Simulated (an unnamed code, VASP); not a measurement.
GaP in VASP and in the unnamed code

The input INCAR:

```
PREC = Accurate ; ENCUT = 450
EDIFF = 1E-7 ; ISMEAR = 0
SIGMA = 0.02 ; LREAL = F
LASPH = T ; NELM = 120
ALGO = Normal ; ISIF = 2
LWAVE = F ; LCHARG = F
GGA = PS ; IBRION = 2
NSW = 60 ; EDIFFG = -0.002
GGA_COMPAT = F ; NELMIN = 4
```

KPOINTS

```
Automatic mesh
0
Gamma
  8 8 8
```

The input POSCAR:

```
GaP
1.0
   -0.0138904123      2.7061331852      2.7312279073
    2.7061331852     -0.0138904123      2.7312279073
    2.6922427728      2.6922427728      0.0000000000
Ga P
1 1
Direct
   -0.0007734212     -0.0007734212      0.0007734212
    0.2507734212      0.2507734212      0.2492265788
```

Input for the unnamed code:

```yaml
crystal:
  lattice:
    - [-0.0138904123, 2.7061331852, 2.7312279073]
    - [2.7061331852, -0.0138904123, 2.7312279073]
    - [2.6922427728, 2.6922427728, 0.0]
  atoms:
    - { symbol: Ga, position: [-0.0007734212, -0.0007734212, 0.0007734212] }
    - { symbol: P, position: [0.2507734212, 0.2507734212, 0.2492265788] }
basis:
  ecutwfc: 420
kpoints:
  mp_grid: { grid: [8, 8, 8] }
hamiltonian:
  xc: pbesol
  pseudopotentials: { kind: paw, paw: { folder: soft_1 } }
scf:
  occupations: { method: gaussian, width: 0.02 }
output:
  forces: true
  stress: true
  eigenvalues: true
relax:
  adjacent_minimum: "off"
  f_tol: 0.002
  max_steps: 40
```

Change from the starting cell: strained cell.

Alike in both runs: task relaxation of the atoms; functional PBEsol; k mesh 8 × 8 × 8; occupations gaussian, width 0.02 eV; no spin polarisation.

|  | VASP | unnamed code |
| --- | --- | --- |
| version | VASP 6.6.1 | unnamed code |
| potentials or method | VASP PAW PBE potentials, release 64 (Ga_d, P), cutoff 450 eV | scalar-relativistic, plane waves, PAW |
| valence electrons in the cell | 18 | 18 |

|  | VASP | unnamed code | unnamed code less VASP |
| --- | --- | --- | --- |
| gap on the k mesh at the Fermi level, each at its own relaxed structure (eV) | 1.41 | 1.41 | -0.004 |

VASP's potentials were made for PBE, not for PBEsol, and the unnamed code warns of the same on its side. The unnamed code's warnings: stress scf threshold loose.

Time and hardware:

- unnamed code: 3.1 s of wall time on 4 threads of an Arm Neoverse V1, started by `dft run input.yaml --threads 4 --pin off --max-ram 10240MiB --backend cpu --events-out ev --progress --plain --runs-dir out`.

Each run was timed once on a shared host, so it is rough. The unnamed code's time covers its whole relaxation, of 2 steps. The unnamed code was a development build.
